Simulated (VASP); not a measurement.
A run of VASP 6.6.1 is set up as follows.

POSCAR

```
Li2F
1.0
    1.8961770000      1.0947600000      2.7800870000
   -1.8961770000      1.0947600000      2.7800870000
    0.0000000000     -2.1895200000      2.7800870000
F Li
1 2
Direct
    0.0000000000      0.0000000000      0.0000000000
    0.2500000000      0.2500000000      0.2500000000
    0.7500000000      0.7500000000      0.7500000000
```

The input INCAR.step1:

```
ALGO = Normal
EDIFF = 1E-5
ENCUT = 650
GGA = PE
GGA_COMPAT = False
ISIF = 2
ISMEAR = -1
LASPH = True
LCHARG = False
LREAL = False
LWAVE = True
NBANDS = 14
NELM = 120
PREC = Accurate
SIGMA = 0.1
```

INCAR.step2

```
ALGO = Normal
EDIFF = 1E-6
ENCUT = 650
GGA = PE
GGA_COMPAT = False
HFSCREEN = 0.2079
ISIF = 2
ISMEAR = -1
ISTART = 1
LASPH = True
LCHARG = False
LHFCALC = True
LREAL = False
LWAVE = False
NBANDS = 14
NELM = 120
PREC = Accurate
PRECFOCK = Normal
SIGMA = 0.1
```

KPOINTS

```
k-points
0
Gamma
  4 4 4
```

Potentials or basis: VASP PAW PBE potentials, release 64 (F, Li_sv).

Command:

```sh
$ cat potpaw_PBE.64/F/POTCAR potpaw_PBE.64/Li_sv/POTCAR > POTCAR
$ cp INCAR.step1 INCAR
$ mpirun -np 1 vasp_std > vasp.out
$ cp INCAR.step2 INCAR
$ mpirun -np 1 vasp_std > vasp.out
```

Q: Predict the largest force.

A: 0.204 eV/Å.

Q: Predict the pressure.

A: 3.0 GPa.

Forces on the atoms (eV/Å):
```
F    0.000  0.000  0.000
Li   0.000  0.000 -0.204
Li   0.000  0.000  0.204
```

Caveat: the k points lie up to 0.51 Å⁻¹ apart, too coarse for converged energies and pressures of a metal; the PAW data sets were made with another functional, which shifts forces and pressure a little.

Time and hardware: the HSE06 single point behind this (3 atoms in its input) took 4.8 min (wall time) on one MPI rank of Intel Xeon 8481C. The host was shared, so the time is rough.
